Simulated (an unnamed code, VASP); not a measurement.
**SnSe2 in VASP and in the unnamed code**

POSCAR

```
SnSe2
1.0
    3.7201367107      0.0000000000      0.0000000000
   -1.8600683554      3.2217328970      0.0000000000
    0.0000000000      0.0000000000     30.0650267632
Sn Se
1 2
Direct
    0.0000000000      0.0000000000      0.2993511388
    0.3333333333      0.6666666667      0.3528865954
    0.6666666667      0.3333333333      0.2458156822
```

The input INCAR.step1:

```
SYSTEM = SnSe2
PREC     = Accurate       ! precision mode
ENCUT    = 520            ! plane-wave cutoff, eV
ISMEAR   = 0              ! smearing method
SIGMA    = 0.01           ! smearing width, eV
LREAL    = .False.        ! projectors in reciprocal space
LASPH    = .True.         ! aspherical terms in the spheres
NELM     = 100            ! most SCF steps
LDIPOL   = .True.       
IDIPOL   = 3            
DIPOL    = 0.5 0.5 0.299
NBANDS   = 20             ! bands
GGA      = PE             ! functional
ALGO     = Normal         ! electronic algorithm
EDIFF    = 1E-4           ! SCF threshold, eV
LWAVE    = .True.         ! write WAVECAR
LCHARG   = .False.        ! write CHGCAR
```

INCAR.step2

```
SYSTEM = SnSe2
PREC     = Accurate       ! precision mode
ENCUT    = 520            ! plane-wave cutoff, eV
EDIFF    = 1E-6           ! SCF threshold, eV
ISMEAR   = 0              ! smearing method
SIGMA    = 0.01           ! smearing width, eV
LREAL    = .False.        ! projectors in reciprocal space
LASPH    = .True.         ! aspherical terms in the spheres
NELM     = 100            ! most SCF steps
ALGO     = Normal         ! electronic algorithm
ISIF     = 2              ! what is computed and relaxed
LWAVE    = .False.        ! write WAVECAR
LCHARG   = .False.        ! write CHGCAR
LDIPOL   = .True.       
IDIPOL   = 3            
DIPOL    = 0.5 0.5 0.299
METAGGA  = R2SCAN         ! meta-GGA
LMIXTAU  = .True.       
NBANDS   = 20             ! bands
ISTART   = 1
```

The input KPOINTS:

```
regular mesh
0
Gamma
  12 12 1
  0 0 0
```

Input for the unnamed code:

```yaml
crystal:
  lattice:
    - [3.7201367107, 0.0, 0.0]
    - [-1.8600683554, 3.221732897, 0.0]
    - [0.0, 0.0, 30.0650267632]
  atoms:
    - { symbol: Sn, position: [0.0, 0.0, 0.2993511388] }
    - { symbol: Se, position: [0.3333333333, 0.6666666667, 0.3528865954] }
    - { symbol: Se, position: [0.6666666667, 0.3333333333, 0.2458156822] }
  periodic: [true, true, false]
kpoints:
  mp_grid: { grid: [12, 12, 1] }
  band_path:
    path:
      - [0.0, 0.0, 0.0]
      - [0.5, 0.0, 0.0]
      - [0.3333333333, 0.3333333333, 0.0]
      - [0.0, 0.104167, 0.0]
      - [0.0, 0.5, 0.0]
    npoints: 1
hamiltonian:
  xc: r2scan
scf:
  occupations: { method: fixed }
  n_extra_bands: 4
output:
  forces: true
  stress: true
  eigenvalues: true
```

Change from the starting cell: hydrostatic strain -3.0%.

Alike in both runs: task single point; functional r2SCAN; k mesh 12 × 12 × 1; no spin polarisation.

|  | VASP | unnamed code |
| --- | --- | --- |
| version | VASP 6.6.1 | unnamed code |
| potentials or method | VASP PAW PBE potentials, release 64 (Sn_d, Se) | plane waves, PAW |
| plane-wave cutoff (eV) | 520 | 500 |
| occupations | gaussian, width 0.01 eV | fixed |
| valence electrons in the cell | 26 | 46 |

The unnamed code gave:

* gap on the k mesh at the Fermi level (eV): 1.00
* rms of the force components (eV/Å): 0.002

Problem. Which values does VASP return?

Solution. gap on the k mesh at the Fermi level (eV): 1.00; rms of the force components (eV/Å): 0.010.

VASP's potentials were made for PBE, not for r2SCAN. Atom by atom the forces differ by 0.008 eV/Å (rms over components). VASP's potentials hold 26 valence electrons a cell and the unnamed code's 46, so a difference there can come from the potentials and not from the codes.

Run times:

|  | VASP | unnamed code |
| --- | --- | --- |
| wall time | not given | 5.7 s |
| run on | 1 core | 4 threads |
| processor | Intel Xeon 6975P-C (Granite Rapids) | Intel Xeon 6975P-C (Granite Rapids) |
| launch command | `mpirun -np 1 vasp_std > vasp.out` | `dft run input.yaml --threads 4 --pin off --max-ram 5529MiB --backend cpu --events-out ev --progress --plain --runs-dir out` |

Each time is that of a single run on a shared host, so it is rough. A time includes anything else that the run computed. The unnamed code was a development build. These times show the scale of the cost.
